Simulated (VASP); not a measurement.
PdS2:

```
Pd S
1.0
     0.00000    2.95401    2.95401
     2.95401    0.00000    2.95401
     2.95401    2.95401    0.00000
Pd S
1 2
Direct
  0.00000 0.00000 0.00000
  0.25000 0.25000 0.25000
  0.75000 0.75000 0.75000
```

Base run:

```yaml
Program: VASP 6.6.1
Functional: LDA
Potentials_or_basis: VASP PAW LDA potentials, release 64 (Pd, S)
Cutoff: 500 eV
k_mesh: 6 × 6 × 6
Occupations: gaussian, width 0.05 eV
Spin: collinear spin
Starting_moments: "[0.17, 0.08, 0.08] μB"
Hubbard_terms: Pd d U = 3.0 eV, J = 0.9 eV
```

Its results: pressure -5.9 GPa; net moment 0.36 μB per cell.

Problem. The run is repeated on the same cell with these changes: moments at the start from [0.17, 0.08, 0.08] to [4.0, 0.0, 0.0]. What comes out?

Solution. Pressure -5.9 GPa; net moment 0.00 μB per cell.

Caveats: the cell stands under tension; a moment this small can come from the mesh or the smearing (at least some runs).

Time and hardware: of two timed runs behind this (LDA+U single point; inputs of 3 atoms), the shorter took 43 s of wall time and the longer 50 s, on one MPI rank of Intel Xeon 8481C. Launch command: `mpirun -np 1 vasp_std > vasp.out`. The hosts were shared, so the times are rough.
